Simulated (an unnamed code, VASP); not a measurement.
**One calculation of In2GaP3, two programs**

Contents of INCAR:

```
SYSTEM = In2GaP3
  ALGO = Normal
  EDIFF = 1E-6
  EDIFFG = -0.04
  ENCUT = 600
  GGA = PE
  IBRION = 2
  ISIF = 3
  ISMEAR = 0
  LASPH = .True.
  LCHARG = .False.
  LREAL = .False.
  LWAVE = .False.
  NELM = 100
  NSW = 90
  PREC = Accurate
  SIGMA = 0.1
```

KPOINTS

```
k-points
0
Gamma
  3 3 3
  0 0 0
```

File POSCAR:

```
In2GaP3
1.0
    3.1864626500      1.8397050700      4.1346745300
   -3.1864626500      1.8397050700      4.1346745300
    0.0000000000     -3.6794101300      4.1346745300
In Ga P
2 1 3
Direct
    0.2999800600      0.2999800600      0.2999800600
    0.7000199400      0.7000199400      0.7000199400
    0.0000000000      0.0000000000      0.0000000000
    0.5000000000      0.5000000000      0.0000000000
    0.0000000000      0.5000000000      0.5000000000
    0.5000000000      0.0000000000      0.5000000000
```

Input for the unnamed code:

```yaml
crystal:
  lattice:
    - [3.18646265, 1.83970507, 4.13467453]
    - [-3.18646265, 1.83970507, 4.13467453]
    - [0.0, -3.67941013, 4.13467453]
  atoms:
    - { symbol: In, position: [0.29998006, 0.29998006, 0.29998006] }
    - { symbol: In, position: [0.70001994, 0.70001994, 0.70001994] }
    - { symbol: Ga, position: [0.0, 0.0, 0.0] }
    - { symbol: P, position: [0.5, 0.5, 0.0] }
    - { symbol: P, position: [0.0, 0.5, 0.5] }
    - { symbol: P, position: [0.5, 0.0, 0.5] }
basis:
  ecutwfc: 420
kpoints:
  mp_grid: { grid: [3, 3, 3] }
hamiltonian:
  xc: pbe
scf:
  occupations: { method: gaussian, width: 0.1 }
  lower_state_search: "off"
output:
  forces: true
  stress: true
  eigenvalues: true
relax:
  adjacent_minimum: "off"
  f_tol: 0.04
  max_steps: 70
  cell: { stress_tol: 0.4 }
```

Alike in both runs: task relaxation of cell and atoms; functional PBE; k mesh 3 × 3 × 3; occupations gaussian, width 0.1 eV; no spin polarisation.

|  | VASP | unnamed code |
| --- | --- | --- |
| version | VASP 6.6.1 | unnamed code |
| potentials or method | VASP PAW PBE potentials, release 64 (In_d, Ga_d, P), cutoff 600 eV | scalar-relativistic, plane waves, PAW |
| valence electrons in the cell | 54 | 54 |

The unnamed code gave:

```
gap on the k mesh at the Fermi level, each at its own relaxed structure (eV) : none
relaxed volume (Å³/atom)                                                     : 23.34
relaxed cell length with the largest relative difference (Å)                 : 6.365
```

Task: Which values does VASP return?

Result: gap on the k mesh at the Fermi level, each at its own relaxed structure (eV): none; relaxed volume (Å³/atom): 31.07; relaxed cell length with the largest relative difference (Å): 5.759.

A gap of «none» marks a metal or a gap that the smearing closes. One of these differences is far larger than is usual between the two programs; its cause wasn't traced.

The k mesh is coarse, so the values compare programs but aren't converged. Noted on VASP's run: the volume moved by over 15 %.

How long it took:

|  | unnamed code | VASP |
| --- | --- | --- |
| wall time | 61 s | not given |
| run on | 1 thread | 1 core |
| processor | Arm Neoverse V1 | Intel Xeon Platinum 8259CL (Skylake/Cascade Lake) |
| launch command | `dft run input.yaml --threads 1 --pin off --max-ram 2560MiB --backend cpu --events-out ev --progress --plain --runs-dir out` | `mpirun -np 1 vasp_std > vasp.out` |

Each time is that of a single run on a host shared with other jobs, which can slow it. The unnamed code's time covers its whole relaxation, of 20 steps. The unnamed code was a development build. These times show the scale of the cost.
